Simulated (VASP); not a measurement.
# RuBr2 in VASP: settings compared

RuBr2 is run at these levels: PBE, r2SCAN; tasks: single point.

All numbers are computed with VASP 6.6.1; they aren't measurements. Logs are shortened: lines on timing, memory, paths and dates and some standing lists are left out, and cuts for length are marked.

### 1 The cell of the first run

The cell holds a slab with vacuum, 3 atoms: a = 3.744 Å, b = 3.744 Å, c = 30.200 Å, α = 90.00°, β = 90.00°, γ = 120.00°.

### 2 Single point, PBE

Input file INCAR:

```
SYSTEM = RuBr2
  ALGO = Normal
  DIPOL = 0.5 0.5 0.298
  EDIFF = 1E-7
  ENCUT = 520
  GGA = PE
  IDIPOL = 3
  ISIF = 2
  ISMEAR = 0
  LASPH = .TRUE.
  LCHARG = .FALSE.
  LDIPOL = .TRUE.
  LREAL = .FALSE.
  LWAVE = .FALSE.
  NBANDS = 21
  NELM = 60
  PREC = Accurate
  SIGMA = 0.01
```

Input file KPOINTS:

```
k-points
0
G
  12 12 1
  0 0 0
```

Input file POSCAR:

```
RuBr2
1.0
    3.7442294415      0.0000000000      0.0000000000
   -1.8721147208      3.2425978139      0.0000000000
    0.0000000000      0.0000000000     30.2001116944
Ru Br
1 2
Direct
    0.0000000000      0.0000000000      0.2980121428
    0.3333333333      0.6666666667      0.3423956460
    0.6666666667      0.3333333333      0.2536286396
```

Potentials or basis: VASP PAW PBE potentials, release 64 (Ru_pv, Br).

Launch:

```bash
$ cat potpaw_PBE.64/Ru_pv/POTCAR potpaw_PBE.64/Br/POTCAR > POTCAR
$ mpirun -np 1 vasp_std > vasp.out
```

OUTCAR:

```text
SYSTEM = RuBr2
   EDIFF = 1E-7
   ENCUT = 520
   GGA = PE
   ISIF = 2
   ISMEAR = 0
   LASPH = .TRUE.
   LREAL = .FALSE.
   NELM = 60
   PREC = Accurate

 ion  position               nearest neighbor table
   1  0.000  0.000  0.298-   3 2.54   2 2.54   3 2.54   2 2.54   3 2.54   2 2.54
   2  0.333  0.667  0.342-   1 2.54   1 2.54   1 2.54
   3  0.667  0.333  0.254-   1 2.54   1 2.54   1 2.54

  LATTYP: Found a hexagonal cell.
 ALAT       =     3.7442294415
 C/A-ratio  =     8.0657748587

  Lattice vectors:

 A1 = (   3.7442294415,   0.0000000000,   0.0000000000)
 A2 = (  -1.8721147208,   3.2425978139,   0.0000000000)
 A3 = (   0.0000000000,   0.0000000000,  30.2001116944)

Analysis of symmetry for initial positions (statically):
=====================================================================
 Subroutine PRICEL returns:
 Original cell was already a primitive cell.

 Routine SETGRP: Setting up the symmetry group for a
 hexagonal supercell.

 Subroutine GETGRP returns: Found 12 space group operations
 (whereof  6 operations were pure point group operations)
 out of a pool of 24 trial point group operations.

The static configuration has the point symmetry C_3v.
 The point group associated with its full space group is D_3d.

Analysis of symmetry for dynamics (positions and initial velocities):
=====================================================================
 Subroutine PRICEL returns:
 Original cell was already a primitive cell.

 Routine SETGRP: Setting up the symmetry group for a
 hexagonal supercell.

 Subroutine GETGRP returns: Found 12 space group operations
 (whereof  6 operations were pure point group operations)
 out of a pool of 24 trial point group operations.

The dynamic configuration has the point symmetry C_3v.
 The point group associated with its full space group is D_3d.

 Subroutine INISYM returns: Found 12 space group operations
 (whereof  6 operations are pure point group operations),
 and found     1 'primitive' translations

----------------------------------------------------------------------------------------

                                     Primitive cell

  volume of cell :     366.6605

  direct lattice vectors                    reciprocal lattice vectors
     3.744229441  0.000000000  0.000000000     0.267077650  0.154197353  0.000000000
    -1.872114721  3.242597814  0.000000000     0.000000000  0.308394706  0.000000000
     0.000000000  0.000000000 30.200111694     0.000000000  0.000000000  0.033112460

  length of vectors
     3.744229441  3.744229441 30.200111694     0.308394706  0.308394706  0.033112460

  position of ions in fractional coordinates (direct lattice)
     0.000000000  0.000000000  0.298012143
     0.333333333  0.666666667  0.342395646
     0.666666667  0.333333333  0.253628640

  ion indices of the primitive-cell ions
   primitive index   ion index
                 1           1
                 2           2
                 3           3

----------------------------------------------------------------------------------------

 KPOINTS: k-points

Automatic generation of k-mesh.
 Grid dimensions read from file:
 generate k-points for:   12   12    1

 Generating k-lattice:

  Cartesian coordinates                     Fractional coordinates (reciprocal lattice)
     0.022256471  0.012849779  0.000000000     0.083333333  0.000000000  0.000000000
     0.000000000  0.025699559  0.000000000     0.000000000  0.083333333  0.000000000
     0.000000000  0.000000000  0.033112460     0.000000000  0.000000000  1.000000000

  Length of vectors
     0.025699559  0.025699559  0.033112460

  Shift w.r.t. Gamma in fractional coordinates (k-lattice)
     0.000000000  0.000000000  0.000000000

 Subroutine IBZKPT returns following result:
 ===========================================

 Found     19 irreducible k-points:

 Following reciprocal coordinates:
            Coordinates               Weight
  0.000000  0.000000  0.000000      1.000000
  0.083333  0.000000  0.000000      6.000000
  0.166667 -0.000000  0.000000      6.000000
  0.250000  0.000000  0.000000      6.000000
  0.333333  0.000000  0.000000      6.000000
  0.416667  0.000000  0.000000      6.000000
[... 11 lines left out ...]
  0.333333  0.250000  0.000000     12.000000
  0.333333  0.333333  0.000000      2.000000
   k-points           NKPTS =     19   k-points in BZ     NKDIM =     19   number of bands    NBANDS=     21
   number of dos      NEDOS =    301   number of ions     NIONS =      3
   total plane-waves  NPLWV = 188160
   dimension x,y,z NGX =    28 NGY =   28 NGZ =  240
   dimension x,y,z NGXF=    56 NGYF=   56 NGZF=  480
   ions per type =               1   2
   NGX,Y,Z   is equivalent  to a cutoff of  12.43, 12.43, 13.21 a.u.
   NGXF,Y,Z  is equivalent  to a cutoff of  24.86, 24.86, 26.42 a.u.
 SYSTEM =  RuBr2
   PREC   = accura    normal or accurate (medium, high low for compatibility)
   ISTART =      0    job   : 0-new  1-cont  2-samecut
   ICHARG =      2    charge: 1-file 2-atom 10-const
   ISPIN  =      1    spin polarized calculation?
   LNONCOLLINEAR =      F non collinear calculations
   LSORBIT =      F    spin-orbit coupling
   LASPH  =      T    aspherical Exc in radial PAW
   ENCUT  =  520.0 eV  38.22 Ry    6.18 a.u.   6.96  6.96 56.15*2*pi/ulx,y,z
   NELM   =     60;   NELMIN=  2; NELMDL= -5     # of ELM steps
   EDIFF  = 0.1E-06   stopping-criterion for ELM
   LREAL  =      F    real-space projection
   EDIFFG = 0.1E-05   stopping-criterion for IOM
   NSW    =      0    number of steps for IOM
   IBRION =     -1    ionic relax: 0-MD 1-quasi-New 2-CG
   NFREE  =      0    steps in history (QN), initial steepest desc. (CG)
   ISIF   =      2    stress and relaxation
   ISYM   =      2    0-nonsym 1-usesym 2-fastsym
   POTIM  = 0.5000    time-step for ionic-motion
   TEBEG  =    0.0;   TEEND  =   0.0 temperature during run
   PSTRESS=    0.0 pullay stress
   NELECT =      28.0000    total number of electrons
   NUPDOWN=      -1.0000    fix difference up-down
   EMIN   =  10.00;   EMAX   =-10.00  energy-range for DOS
   EFERMI =   0.00;   METHOD = LEGACY
   ISMEAR =     0;   SIGMA  =   0.01  broadening in eV -4-tet -1-fermi 0-gaus
   EFERMI_NEDOS =   21; number of points for ismear=-14 and -15
   IALGO  =     38    algorithm
   IMIX   =      4    mixing-type and parameters
     AMIX     =   0.40;   BMIX     =  1.00
     AMIX_MAG =   1.60;   BMIX_MAG =  1.00
  volume/ion in A,a.u.               =     122.22       824.78
  Fermi-wavevector in a.u.,A,eV,Ry     =   0.694554  1.312517  6.563526  0.482406
  Thomas-Fermi vector in A             =   1.777080
   LORBIT       =      0    0 simple, 1 ext, 2 COOP (PROOUT), +10 PAW based schemes
   GGA     = PE    functional components
   LHFCALC =     F    Hartree Fock is set to
   AEXX    =    0.0000 exact exchange contribution
   IVDW    =     0    specifies the selected vdW correction
   LEPSILON=     F    determine dielectric tensor
   LRPA    =     F    only Hartree local field effects (RPA)
 non-spin polarized calculation
 Gauss-broadening in eV      SIGMA  =   0.01
  energy-cutoff  :      520.00
  volume of cell :      366.66
 maximum number of plane-waves:      9920
 NGX is ok and might be reduce to    28
   NGX = 13   NGY = 13   NGZ =113

 dipolmoment           0.000000      0.000000     -0.000000 electrons x Angstroem

 number of electron      27.9999999 magnetization

 dipolmoment           0.000000      0.000000      0.000000 electrons x Angstroem

 Free energy of the ion-electron system (eV)
  ---------------------------------------------------
  ext. energy  EPLUGINS =         0.00000000
  ---------------------------------------------------
  free energy    TOTEN  =       -12.75870596 eV

  energy without entropy =      -12.75870596  energy(sigma->0) =      -12.75870596

 E-fermi :  -2.8502     XC(G=0):  -2.1948

 val. band max:       -2.9155440386   @ k =   0.2500   0.0000   0.0000
 cond. band min:      -1.8277469108   @ k =   0.2500   0.0000   0.0000
 fundamental gap:      1.0877971279
 Fermi energy:        -2.8501534711

 k-point     1 :       0.0000    0.0000    0.0000
  band No.  band energies     occupation
      1     -44.8142      2.00000
      2     -44.8142      2.00000
      3     -44.7872      2.00000
      4     -19.6458      2.00000
      5     -18.7601      2.00000
      6      -8.7896      2.00000
[... 13 lines left out ...]
     20       1.7918      0.00000
     21       2.1646      0.00000

 k-point     2 :       0.0833    0.0000    0.0000
  band No.  band energies     occupation
      1     -44.8162      2.00000
      2     -44.8147      2.00000
      3     -44.7868      2.00000
      4     -19.6015      2.00000
      5     -18.7588      2.00000
      6      -8.7287      2.00000
[... 13 lines left out ...]
     20       2.1465      0.00000
     21       2.2736      0.00000

 k-point     3 :       0.1667   -0.0000    0.0000
  band No.  band energies     occupation
      1     -44.8216      2.00000
      2     -44.8159      2.00000
      3     -44.7858      2.00000
      4     -19.4771      2.00000
      5     -18.7557      2.00000
      6      -8.5708      2.00000
[... 13 lines left out ...]
     20       2.5360      0.00000
     21       2.6948      0.00000
[... 337 lines left out ...]
 k-point    18 :       0.3333    0.2500    0.0000
  band No.  band energies     occupation
      1     -44.8381      2.00000
      2     -44.8297      2.00000
      3     -44.7813      2.00000
      4     -18.8094      2.00000
      5     -18.7708      2.00000
      6      -8.8409      2.00000
[... 13 lines left out ...]
     20       4.8410      0.00000
     21       5.1331      0.00000

 k-point    19 :       0.3333    0.3333    0.0000
  band No.  band energies     occupation
      1     -44.8345      2.00000
      2     -44.8345      2.00000
      3     -44.7811      2.00000
      4     -18.7759      2.00000
      5     -18.7759      2.00000
      6      -8.5687      2.00000
[... 13 lines left out ...]
     20       4.7090      0.00000
     21       5.1982      0.00000

------------------------ aborting loop because EDIFF is reached ----------------------------------------

 vacuum level on the upper side and lower side of the slab       (xc-potential included)        -0.006        -0.006

  FORCE on cell =-STRESS in cart. coord.  units (eV):
  Direction    XX          YY          ZZ          XY          YZ          ZX
  --------------------------------------------------------------------------------------
  -------------------------------------------------------------------------------------
  Total        0.3515757      0.3515757     -0.2751472     -0.0000000      0.0000000      0.0000000
  in kB        1.5362621      1.5362621     -1.2022966     -0.0000000      0.0000000      0.0000000
  external PRESSURE =       0.6234092 kB  Pullay stress =       0.0000000 kB

 VOLUME and BASIS-vectors are now :
 -----------------------------------------------------------------------------
  energy-cutoff  :      520.00
  volume of cell :      366.66
      direct lattice vectors                 reciprocal lattice vectors
     3.744229441  0.000000000  0.000000000     0.267077650  0.154197353  0.000000000
    -1.872114721  3.242597814  0.000000000     0.000000000  0.308394706  0.000000000
     0.000000000  0.000000000 30.200111694     0.000000000  0.000000000  0.033112460

 POSITION                                       TOTAL-FORCE (eV/Angst)
 -----------------------------------------------------------------------------------
      0.00000      0.00000      9.00000        -0.000000      0.000000     -0.000000
     -0.00000      2.16173     10.34039        -0.000000     -0.000000     -0.097138
      1.87211      1.08087      7.65961         0.000000      0.000000      0.097138
 -----------------------------------------------------------------------------------
    total drift:                                0.000000      0.000000     -0.000015

  FREE ENERGIE OF THE ION-ELECTRON SYSTEM (eV)
  ---------------------------------------------------
  free  energy   TOTEN  =       -12.7587059642 eV

  energy  without entropy=      -12.7587059642  energy(sigma->0) =      -12.75870596

 vacuum level on the upper side and lower side of the slab         1.779         1.779
```

It took 5.8 min on 1 thread of Oxide Virtual Turin-like, shared host; peak memory 0.5 GiB.

What came out:

```yaml
Free_energy: -12.7587 eV
Largest_force: 0.097 eV/Å
Band_gap_on_the_k_mesh: 1.09 eV
```

Forces on the atoms (eV/Å):
```
Ru   0.000  0.000  0.000
Br   0.000  0.000 -0.097
Br   0.000  0.000  0.097
```

### 3 Single point, r2SCAN

POSCAR is that of step 2.

Input file INCAR.step1:

```
SYSTEM = RuBr2
PREC = Accurate ; ENCUT = 520
ISMEAR = 0 ; SIGMA = 0.01
LREAL = .False. ; LASPH = .True.
NELM = 100 ; LDIPOL = .True.
IDIPOL = 3 ; DIPOL = 0.5 0.5 0.298
NBANDS = 21 ; GGA = PE
ALGO = Normal ; EDIFF = 1E-4
LWAVE = .True. ; LCHARG = .False.
```

Input file INCAR.step2:

```
SYSTEM = RuBr2
PREC = Accurate ; ENCUT = 520
EDIFF = 1E-6 ; ISMEAR = 0
SIGMA = 0.01 ; LREAL = .False.
LASPH = .True. ; NELM = 100
ALGO = Normal ; ISIF = 2
LWAVE = .False. ; LCHARG = .False.
LDIPOL = .True. ; IDIPOL = 3
DIPOL = 0.5 0.5 0.298 ; METAGGA = R2SCAN
LMIXTAU = .True. ; NBANDS = 21
ISTART = 1
```

Input file KPOINTS:

```
regular mesh
0
Gamma
  12 12 1
  0 0 0
```

Potentials or basis: VASP PAW PBE potentials, release 64 (Ru_pv, Br).

Launch:

```bash
$ cat potpaw_PBE.64/Ru_pv/POTCAR potpaw_PBE.64/Br/POTCAR > POTCAR
$ cp INCAR.step1 INCAR
$ mpirun -np 1 vasp_std > vasp.out
$ cp INCAR.step2 INCAR
$ mpirun -np 1 vasp_std > vasp.out
```

Run time: 20 min. Hardware: 1 thread of Oxide Virtual Turin-like, shared host; peak memory 0.52 GiB.

The run converged. Its results:

```
Free energy            : -52.6720 eV
Largest force          : 0.018 eV/Å
Band gap on the k mesh : 1.55 eV
```

Forces on the atoms (eV/Å):
```
Ru   0.000  0.000  0.000
Br   0.000  0.000  0.018
Br   0.000  0.000 -0.018
```

Levels at points of the mesh, in eV from the valence-band top:
| k point | band 10 | band 11 | band 12 | band 13 | band 14 | band 15 | band 16 | band 17 | band 18 | band 19 |
| --- | --- | --- | --- | --- | --- | --- | --- | --- | --- | --- |
| (0.00, 0.00, 0.00) | -2.59 | -2.59 | -1.10 | -1.10 | -0.22 | 2.26 | 2.26 | 4.32 | 5.07 | 5.16 |
| (0.50, 0.00, 0.00) | -3.79 | -3.60 | -1.08 | -0.44 | -0.27 | 2.23 | 2.33 | 5.64 | 5.96 | 7.68 |

Caveat: the PAW data sets were made with another functional, which shifts forces and pressure a little.
